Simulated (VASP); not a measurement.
Write the native input for VASP 6.6.1 that does the following.

* Task: single point
* Functional: PBEsol
* Dispersion: D3(BJ)
* Potentials or basis: VASP PAW PBE potentials, release 64 (Mo_sv, S)
* Cutoff: 520 eV
* k mesh: 14 × 14 × 3
* Occupations: gaussian, width 0.15 eV
* Spin: no spin polarisation
* Dipole correction: no
* Further INCAR settings: ALGO = Normal; EDIFF = 1e-06; NBANDS = 49

The structure of MoS2 lies in POSCAR:

```
MoS2
1.0
   -1.5399048628     -2.6671934611      0.0000000000
    1.5399048628     -2.6671934611      0.0000000000
    0.0000000000     -4.8898546788     17.6911508613
Mo S
3 6
Direct
    0.1831763421      0.1831763421      0.1638076268
    0.2161356181      0.2161356181      0.4914884167
    0.2490948941      0.2490948941      0.8191692065
    0.4660600905      0.4660600905      0.5824799012
   -0.5009806335     -0.5009806335      0.9101606910
    0.4331008145      0.4331008145      0.2547991114
    0.9332518696      0.9332518696      0.0728161423
   -0.0337888544     -0.0337888544      0.4004969321
   -0.0008295784     -0.0008295784      0.7281777219
```

This cell differs from its parent crystal: the part above a cut slid along it.

These files were run (other wordings do the same):

INCAR

```
SYSTEM = MoS2
ALGO = Normal
EDIFF = 1E-6
ENCUT = 520
GGA = PS
ISIF = 2
ISMEAR = 0
IVDW = 12
LASPH = .TRUE.
LCHARG = .TRUE.
LELF = .TRUE.
LREAL = .FALSE.
LVHAR = .TRUE.
LWAVE = .FALSE.
NBANDS = 49
NELM = 60
PREC = Accurate
SIGMA = 0.15
```

KPOINTS

```
k-points
0
G
  14 14 3
  0 0 0
```

Potentials or basis: VASP PAW PBE potentials, release 64 (Mo_sv, S).

Launch:

```sh
$ cat potpaw_PBE.64/Mo_sv/POTCAR potpaw_PBE.64/S/POTCAR > POTCAR
$ mpirun -np 1 vasp_std > vasp.out
```

It gave:

The pressure is -0.2 GPa. The largest force is 0.114 eV/Å, the band gap on the k mesh is zero (bands 39 and 40 overlap by 0.56 eV) and the dispersion energy per atom is -0.407 eV.

Caveat: the cell differs from its parent crystal (the part above a cut slid along it); the PAW data sets were made with another functional, which shifts forces and pressure a little.

It took 8.6 min on 1 thread of Intel(R) Xeon(R) 6975P-C (Granite Rapids), on a shared host, peak memory 0.87 GiB.
